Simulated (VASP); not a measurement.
# HfB (a cell with a defect) in VASP: single point with PBE

Aim: the single point of HfB (a cell with a defect) with PBE.

All numbers are computed with VASP 6.6.1; they aren't measurements. Logs are shortened: lines on timing, memory, paths and dates and some standing lists are left out, and cuts for length are marked.

## 1. The cell of the first run

The cell holds a defect, 54 atoms: a = 9.800 Å, b = 9.800 Å, c = 9.800 Å, α = 60.00°, β = 60.00°, γ = 60.00°.

## 2. Single point, PBE

INCAR

```
PREC = Accurate ; ENCUT = 420
EDIFF = 1E-6 ; ISMEAR = -1
SIGMA = 0.02 ; LREAL = Auto
LASPH = True ; NELM = 120
ALGO = Normal ; ISIF = 2
LWAVE = False ; LCHARG = True
GGA = PE ; LELF = True
LVHAR = True ; NBANDS = 208
GGA_COMPAT = False
```

KPOINTS

```
regular mesh
0
Gamma
  3 3 3
```

POSCAR

```
HfB
1.0
    0.0000000000      6.9300000000      6.9300000000
    6.9300000000      0.0000000000      6.9300000000
    6.9300000000      6.9300000000      0.0000000000
B Hf
27 27
Direct
    0.1666666667      0.1666666667      0.1666666667
    0.0000000000      0.0000000000      0.0000000000
    0.0000000000      0.0000000000      0.6666666667
    0.0000000000      0.3333333333      0.0000000000
    0.0000000000      0.3333333333      0.3333333333
    0.0000000000      0.3333333333      0.6666666667
    0.0000000000      0.6666666667      0.0000000000
    0.0000000000      0.6666666667      0.3333333333
    0.0000000000      0.6666666667      0.6666666667
    0.3333333333      0.0000000000      0.0000000000
    0.3333333333      0.0000000000      0.3333333333
    0.3333333333      0.0000000000      0.6666666667
    0.3333333333      0.3333333333      0.0000000000
    0.3333333333      0.3333333333      0.3333333333
    0.3333333333      0.3333333333      0.6666666667
    0.3333333333      0.6666666667      0.0000000000
    0.3333333333      0.6666666667      0.3333333333
    0.3333333333      0.6666666667      0.6666666667
    0.6666666667      0.0000000000      0.0000000000
    0.6666666667      0.0000000000      0.3333333333
    0.6666666667      0.0000000000      0.6666666667
    0.6666666667      0.3333333333      0.0000000000
    0.6666666667      0.3333333333      0.3333333333
    0.6666666667      0.3333333333      0.6666666667
    0.6666666667      0.6666666667      0.0000000000
    0.6666666667      0.6666666667      0.3333333333
    0.6666666667      0.6666666667      0.6666666667
    0.1666666667      0.1666666667      0.5000000000
    0.1666666667      0.1666666667      0.8333333333
    0.1666666667      0.5000000000      0.1666666667
    0.1666666667      0.5000000000      0.5000000000
    0.1666666667      0.5000000000      0.8333333333
    0.1666666667      0.8333333333      0.1666666667
    0.1666666667      0.8333333333      0.5000000000
    0.1666666667      0.8333333333      0.8333333333
    0.5000000000      0.1666666667      0.1666666667
    0.5000000000      0.1666666667      0.5000000000
    0.5000000000      0.1666666667      0.8333333333
    0.5000000000      0.5000000000      0.1666666667
    0.5000000000      0.5000000000      0.5000000000
    0.5000000000      0.5000000000      0.8333333333
    0.5000000000      0.8333333333      0.1666666667
    0.5000000000      0.8333333333      0.5000000000
    0.5000000000      0.8333333333      0.8333333333
    0.8333333333      0.1666666667      0.1666666667
    0.8333333333      0.1666666667      0.5000000000
    0.8333333333      0.1666666667      0.8333333333
    0.8333333333      0.5000000000      0.1666666667
    0.8333333333      0.5000000000      0.5000000000
    0.8333333333      0.5000000000      0.8333333333
    0.8333333333      0.8333333333      0.1666666667
    0.8333333333      0.8333333333      0.5000000000
    0.8333333333      0.8333333333      0.8333333333
    0.0000000000      0.0000000000      0.3333333333
```

Potentials or basis: VASP PAW PBE potentials, release 64 (B, Hf_pv).

Started as:

```console
$ cat potpaw_PBE.64/B/POTCAR potpaw_PBE.64/Hf_pv/POTCAR > POTCAR
$ mpirun -np 1 vasp_std > vasp.out
```

OUTCAR:

```text
PREC = Accurate
   ENCUT = 420
   EDIFF = 1E-6
   ISMEAR = -1
   LREAL = Auto
   LASPH = True
   NELM = 120
   ISIF = 2
   GGA = PE

 ion  position               nearest neighbor table
   1  0.167  0.167  0.167-  54 2.31
   2  0.000  0.000  0.000-  29 2.31  33 2.31  35 2.31  45 2.31  47 2.31  51 2.31
   3  0.000  0.000  0.667-  35 2.31  47 2.31  28 2.31  46 2.31  34 2.31  53 2.31
   4  0.000  0.333  0.000-  29 2.31  45 2.31  32 2.31  48 2.31  50 2.31
   5  0.000  0.333  0.333-  46 2.31  48 2.31  28 2.31  30 2.31  49 2.31
   6  0.000  0.333  0.667-  28 2.31  29 2.31  47 2.31  50 2.31  49 2.31  31 2.31
   7  0.000  0.667  0.000-  35 2.31  51 2.31  30 2.31  48 2.31  32 2.31  53 2.31
   8  0.000  0.667  0.333-  30 2.31  33 2.31  51 2.31  52 2.31  31 2.31  49 2.31
   9  0.000  0.667  0.667-  53 2.31  34 2.31  32 2.31  50 2.31  52 2.31  31 2.31
  10  0.333  0.000  0.000-  29 2.31  33 2.31  38 2.31  42 2.31  44 2.31
  11  0.333  0.000  0.333-  34 2.31  42 2.31  36 2.31  28 2.31  43 2.31
  12  0.333  0.000  0.667-  28 2.31  29 2.31  35 2.31  44 2.31  43 2.31  37 2.31
  13  0.333  0.333  0.000-  32 2.31  38 2.31  36 2.31  30 2.31  41 2.31
  14  0.333  0.333  0.333-  28 2.31  30 2.31  36 2.31  31 2.31  37 2.31  39 2.31
  15  0.333  0.333  0.667-  29 2.31  31 2.31  32 2.31  37 2.31  38 2.31  40 2.31
  16  0.333  0.667  0.000-  30 2.31  33 2.31  35 2.31  44 2.31  41 2.31  39 2.31
  17  0.333  0.667  0.333-  33 2.31  31 2.31  34 2.31  39 2.31  42 2.31  40 2.31
  18  0.333  0.667  0.667-  35 2.31  34 2.31  32 2.31  41 2.31  43 2.31  40 2.31
[... 48 lines left out ...]
                            46 3.27  49 3.27  50 3.27  36 3.27  28 3.27  35 3.27  29 3.27  45 3.27
  48  0.833  0.500  0.167-   5 2.31  23 2.31  25 2.31  26 2.31   7 2.31   4 2.31  39 3.27  40 3.27
                            42 3.27  45 3.27  46 3.27  49 3.27  51 3.27  53 3.27  50 3.27  30 3.27
  49  0.833  0.500  0.500-  24 2.31  26 2.31   8 2.31   5 2.31   6 2.31  27 2.31  40 3.27  41 3.27
                            43 3.27  46 3.27  47 3.27  48 3.27  50 3.27  51 3.27  52 3.27  30 3.27
  50  0.833  0.500  0.833-  27 2.31  22 2.31   6 2.31   4 2.31  25 2.31   9 2.31  41 3.27  44 3.27
                            47 3.27  49 3.27  52 3.27  53 3.27  39 3.27  29 3.27  31 3.27  45 3.27
  51  0.833  0.833  0.167-  26 2.31   8 2.31  19 2.31  20 2.31   7 2.31   2 2.31  42 3.27  43 3.27
                            48 3.27  49 3.27  52 3.27  36 3.27  30 3.27  47 3.27  35 3.27  33 3.27
  52  0.833  0.833  0.500-  27 2.31  20 2.31   8 2.31  21 2.31   9 2.31  54 2.31  44 3.27  49 3.27
                            50 3.27  51 3.27  53 3.27  43 3.27  31 3.27  33 3.27  45 3.27  37 3.27
  53  0.833  0.833  0.833-   9 2.31  21 2.31  25 2.31  19 2.31   7 2.31   3 2.31  44 3.27  50 3.27
                            52 3.27  42 3.27  32 3.27  46 3.27  48 3.27  34 3.27  38 3.27  47 3.27
  54  0.000  0.000  0.333-  33 2.31  45 2.31  34 2.31   1 2.31  46 2.31  52 2.31

  LATTYP: Found a face centered cubic cell.
 ALAT       =    13.8600000000

  Lattice vectors:

 A1 = (   0.0000000000,   6.9300000000,   6.9300000000)
 A2 = (   6.9300000000,   0.0000000000,   6.9300000000)
 A3 = (   6.9300000000,   6.9300000000,   0.0000000000)

Analysis of symmetry for initial positions (statically):
=====================================================================
 Subroutine PRICEL returns:
 Original cell was already a primitive cell.

 Routine SETGRP: Setting up the symmetry group for a
 face centered cubic supercell.

 Subroutine GETGRP returns: Found  8 space group operations
 (whereof  2 operations were pure point group operations)
 out of a pool of 48 trial point group operations.

The static configuration has the point symmetry C_1h.
 The point group associated with its full space group is C_4v.

Analysis of symmetry for dynamics (positions and initial velocities):
=====================================================================
 Subroutine PRICEL returns:
 Original cell was already a primitive cell.

 Routine SETGRP: Setting up the symmetry group for a
 face centered cubic supercell.

 Subroutine GETGRP returns: Found  8 space group operations
 (whereof  2 operations were pure point group operations)
 out of a pool of 48 trial point group operations.

The dynamic configuration has the point symmetry C_1h.
 The point group associated with its full space group is C_4v.

 Subroutine INISYM returns: Found  8 space group operations
 (whereof  2 operations are pure point group operations),
 and found     1 'primitive' translations

----------------------------------------------------------------------------------------

                                     Primitive cell

  volume of cell :     665.6251
[... 134 lines left out ...]
     0.024050024 -0.024050024  0.024050024     0.000000000  0.333333333  0.000000000
     0.024050024  0.024050024 -0.024050024     0.000000000  0.000000000  0.333333333

  Length of vectors
     0.041655864  0.041655864  0.041655864

  Shift w.r.t. Gamma in fractional coordinates (k-lattice)
     0.000000000  0.000000000  0.000000000

 Subroutine IBZKPT returns following result:
 ===========================================

 Found      6 irreducible k-points:

 Following reciprocal coordinates:
            Coordinates               Weight
  0.000000  0.000000  0.000000      1.000000
  0.333333  0.000000  0.000000      8.000000
  0.333333  0.333333  0.000000      2.000000
  0.000000  0.333333  0.333333      4.000000
 -0.333333  0.333333  0.000000      4.000000
  0.000000 -0.333333  0.333333      8.000000
   k-points           NKPTS =      6   k-points in BZ     NKDIM =      6   number of bands    NBANDS=    208
   number of dos      NEDOS =    301   number of ions     NIONS =     54
   total plane-waves  NPLWV = 343000
   dimension x,y,z NGX =    70 NGY =   70 NGZ =   70
   dimension x,y,z NGXF=   140 NGYF=  140 NGZF=  140
   ions per type =              27  27
   NGX,Y,Z   is equivalent  to a cutoff of  11.87, 11.87, 11.87 a.u.
   NGXF,Y,Z  is equivalent  to a cutoff of  23.75, 23.75, 23.75 a.u.
 SYSTEM =  unknown system
   PREC   = accura    normal or accurate (medium, high low for compatibility)
   ISTART =      0    job   : 0-new  1-cont  2-samecut
   ICHARG =      2    charge: 1-file 2-atom 10-const
   ISPIN  =      1    spin polarized calculation?
   LNONCOLLINEAR =      F non collinear calculations
   LSORBIT =      F    spin-orbit coupling
   LASPH  =      T    aspherical Exc in radial PAW
   ENCUT  =  420.0 eV  30.87 Ry    5.56 a.u.  16.38 16.38 16.38*2*pi/ulx,y,z
   NELM   =    120;   NELMIN=  2; NELMDL= -5     # of ELM steps
   EDIFF  = 0.1E-05   stopping-criterion for ELM
   LREAL  =      T    real-space projection
   EDIFFG = 0.1E-04   stopping-criterion for IOM
   NSW    =      0    number of steps for IOM
   IBRION =     -1    ionic relax: 0-MD 1-quasi-New 2-CG
   NFREE  =      0    steps in history (QN), initial steepest desc. (CG)
   ISIF   =      2    stress and relaxation
   ISYM   =      2    0-nonsym 1-usesym 2-fastsym
   POTIM  = 0.5000    time-step for ionic-motion
   TEBEG  =    0.0;   TEEND  =   0.0 temperature during run
   PSTRESS=    0.0 pullay stress
   NELECT =     351.0000    total number of electrons
   NUPDOWN=      -1.0000    fix difference up-down
   EMIN   =  10.00;   EMAX   =-10.00  energy-range for DOS
   EFERMI =   0.00;   METHOD = LEGACY
   ISMEAR =    -1;   SIGMA  =   0.02  broadening in eV -4-tet -1-fermi 0-gaus
   EFERMI_NEDOS =   21; number of points for ismear=-14 and -15
   IALGO  =     38    algorithm
   IMIX   =      4    mixing-type and parameters
     AMIX     =   0.40;   BMIX     =  1.00
     AMIX_MAG =   1.60;   BMIX_MAG =  1.00
  volume/ion in A,a.u.               =      12.33        83.18
  Fermi-wavevector in a.u.,A,eV,Ry     =   1.322617  2.499383 23.800871  1.749315
  Thomas-Fermi vector in A             =   2.452285
   LORBIT       =      0    0 simple, 1 ext, 2 COOP (PROOUT), +10 PAW based schemes
   GGA     = PE    functional components
   LHFCALC =     F    Hartree Fock is set to
   AEXX    =    0.0000 exact exchange contribution
   IVDW    =     0    specifies the selected vdW correction
   LEPSILON=     F    determine dielectric tensor
   LRPA    =     F    only Hartree local field effects (RPA)
 non-spin polarized calculation
  energy-cutoff  :      420.00
  volume of cell :      665.63
 maximum number of plane-waves:     13107
 NGX is ok and might be reduce to    70
   NGX = 33   NGY = 33   NGZ = 33

 number of electron     351.0000003 magnetization

 Free energy of the ion-electron system (eV)
  ---------------------------------------------------
  ext. energy  EPLUGINS =         0.00000000
  ---------------------------------------------------
  free energy    TOTEN  =      -449.04852180 eV

  energy without entropy =     -449.01225620  energy(sigma->0) =     -449.03038900

 E-fermi :   5.4348     XC(G=0): -12.2933

 val. band max:        5.4312732522   @ k =   0.0000   0.3333   0.3333
 cond. band min:       5.4451834419   @ k =   0.3333   0.3333   0.0000
 fundamental gap:      0.0139101898
 Fermi energy:         5.4348274215

 k-point     1 :       0.0000    0.0000    0.0000
  band No.  band energies     occupation
      1     -26.6165      2.00000
      2     -26.6165      2.00000
      3     -25.9776      2.00000
      4     -24.1761      2.00000
      5     -24.1162      2.00000
      6     -23.8169      2.00000
[... 1129 lines left out ...]
    186       6.4526      0.00000
    187       6.5834      0.00000
 [bands above 187 left out]

------------------------ aborting loop because EDIFF is reached ----------------------------------------

  FORCE on cell =-STRESS in cart. coord.  units (eV):
  Direction    XX          YY          ZZ          XY          YZ          ZX
  --------------------------------------------------------------------------------------
  -------------------------------------------------------------------------------------
  Total      129.8535969    129.8535969    127.2955384      0.0000000      0.0000000     -0.0000000
  in kB      312.5610570    312.5610570    306.4037422      0.0000000      0.0000000     -0.0000000
  external PRESSURE =     310.5086188 kB  Pullay stress =       0.0000000 kB

 VOLUME and BASIS-vectors are now :
 -----------------------------------------------------------------------------
  energy-cutoff  :      420.00
  volume of cell :      665.63
      direct lattice vectors                 reciprocal lattice vectors
     0.000000000  6.930000000  6.930000000    -0.072150072  0.072150072  0.072150072
     6.930000000  0.000000000  6.930000000     0.072150072 -0.072150072  0.072150072
     6.930000000  6.930000000  0.000000000     0.072150072  0.072150072 -0.072150072

 POSITION                                       TOTAL-FORCE (eV/Angst)
 -----------------------------------------------------------------------------------
      2.31000      2.31000      2.31000         0.000000      0.000000      3.302386
      0.00000      0.00000      0.00000         0.110038      0.110038      0.130188
      4.62000      4.62000      0.00000        -0.110038     -0.110038      0.130188
      2.31000      0.00000      2.31000         0.000000      1.162874     -0.030527
      4.62000      2.31000      2.31000        -1.162874      0.000000     -0.030527
      6.93000      4.62000      2.31000        -0.154367      0.154367      0.032379
[... 46 lines left out ...]
     11.55000     11.55000     11.55000         0.095311      0.095311      0.009118
      2.31000      2.31000      0.00000         0.000000      0.000000      5.038956
 -----------------------------------------------------------------------------------
    total drift:                                0.000012      0.000012     -0.000122

  FREE ENERGIE OF THE ION-ELECTRON SYSTEM (eV)
  ---------------------------------------------------
  free  energy   TOTEN  =      -449.0485218015 eV

  energy  without entropy=     -449.0122562022  energy(sigma->0) =     -449.03038900
```

Wall time 79 min (1 thread of Intel Xeon 8259CL, shared host); peak memory 0.94 GiB.

What came out:

```yaml
Free_energy: -449.0485 eV
Pressure: 31.1 GPa
Largest_force: 6.018 eV/Å
Band_gap_on_the_k_mesh: zero (an odd number of electrons rules out a gap without spin polarisation)
```

Forces on the atoms (eV/Å):
```
B    0.000  0.000  3.302
B    0.110  0.110  0.130
B   -0.110 -0.110  0.130
B    0.000  1.163 -0.031
B   -1.163  0.000 -0.031
B   -0.154  0.154  0.032
B   -0.037  0.037 -0.151
B   -0.007  0.000  0.242
B    0.000  0.007  0.242
B    1.163  0.000 -0.031
B    0.000 -1.163 -0.031
B    0.154 -0.154  0.032
B    0.000  0.000 -1.345
B   -0.037 -0.037 -0.151
B    0.037  0.037 -0.151
B    0.559  0.000 -0.023
B    0.110 -0.110  0.130
B    0.000 -0.559 -0.023
B    0.037 -0.037 -0.151
B    0.000 -0.007  0.242
B    0.007  0.000  0.242
B    0.000  0.559 -0.023
B   -0.110  0.110  0.130
B   -0.559  0.000 -0.023
B    0.154  0.154  0.032
B   -0.154 -0.154  0.032
B    0.000  0.000  0.330
Hf  -0.157 -0.157  0.061
Hf   0.157  0.157  0.061
Hf  -0.230  0.000 -0.179
Hf  -0.095  0.095  0.009
Hf   0.000  0.230 -0.179
Hf  -5.843  0.000 -0.371
Hf   0.000  5.843 -0.371
Hf   0.034 -0.034 -0.020
Hf   0.000 -0.230 -0.179
Hf   0.095 -0.095  0.009
Hf   0.230  0.000 -0.179
Hf   0.034  0.034 -0.020
Hf  -0.034 -0.034 -0.020
Hf   0.000  0.000  0.070
Hf   0.157 -0.157  0.061
Hf   0.000 -0.079 -0.044
Hf   0.079  0.000 -0.044
Hf   0.000 -5.843 -0.371
Hf   5.843  0.000 -0.371
Hf  -0.034  0.034 -0.020
Hf  -0.157  0.157  0.061
Hf  -0.079  0.000 -0.044
Hf   0.000  0.079 -0.044
Hf  -0.095 -0.095  0.009
Hf   0.000  0.000 -6.018
Hf   0.095  0.095  0.009
Hf   0.000  0.000  5.039
```

Caveat: spin-orbit coupling is left out, which moves the levels of the heavy elements.
